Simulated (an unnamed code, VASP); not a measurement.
## ZrS in VASP and in the unnamed code

The input INCAR:

```
PREC = Accurate
ENCUT = 520
EDIFF = 1E-7
ISMEAR = 0
SIGMA = 0.15
LREAL = False
LASPH = True
NELM = 100
ALGO = Normal
ISIF = 2
LWAVE = False
LCHARG = True
GGA = PS
LELF = True
LVHAR = True
NBANDS = 16
```

KPOINTS

```
regular mesh
0
Gamma
  16 16 16
```

File POSCAR:

```
ZrS
1.0
    0.0000000000      2.8218750000      2.6250000000
    2.6250000000      0.0000000000      2.6250000000
    2.6250000000      2.8218750000      0.0000000000
Zr S
1 1
Direct
    0.0000000000      0.0000000000      0.0000000000
    0.5000000000      0.5000000000      0.5000000000
```

Input for the unnamed code:

```yaml
crystal:
  lattice:
    - [0.0, 2.821875, 2.625]
    - [2.625, 0.0, 2.625]
    - [2.625, 2.821875, 0.0]
  atoms:
    - { symbol: Zr, position: [0.0, 0.0, 0.0] }
    - { symbol: S, position: [0.5, 0.5, 0.5] }
basis:
  ecutwfc: 420
kpoints:
  mp_grid: { grid: [16, 16, 16] }
hamiltonian:
  xc: pbesol
scf:
  occupations: { method: gaussian, width: 0.15 }
output:
  forces: true
  stress: true
  eigenvalues: true
```

Change from the starting cell: strain +0.0750 x Voigt [0, 1, 0, 0, 0, 0], atoms carried along.

Alike in both runs: task single point; functional PBEsol; k mesh 16 × 16 × 16; occupations gaussian, width 0.15 eV; no spin polarisation.

```csv
,VASP,unnamed code
version,VASP 6.6.1,unnamed code
potentials or method,"VASP PAW PBE potentials, release 64 (Zr_sv, S)","scalar-relativistic, plane waves, PAW"
plane-wave cutoff (eV),520,420
valence electrons in the cell,18,18
```

|  | VASP | unnamed code | unnamed code less VASP |
| --- | --- | --- | --- |
| gap on the k mesh at the Fermi level (eV) | none | none | - |
| pressure (GPa) | -12.0 | -12.2 | -0.16 |
| traceless stress, the component that is largest in VASP (GPa) | -6.05 | -5.98 | +0.070 |

VASP's potentials were made for PBE, not for PBEsol. A gap of «none» marks a metal or a gap that the smearing closes.

Run times:

- unnamed code: 29 s of wall time on 1 thread of an Intel Xeon at 2.5 GHz (Skylake/Cascade Lake), started by `dft run input.yaml --threads 1 --pin off --max-ram 2560MiB --backend cpu --events-out ev --progress --plain --runs-dir out`.

Each run was timed once on a shared host, so it is rough. A run may also have computed things that aren't shown. The unnamed code was a development build. These times show the scale of the cost.
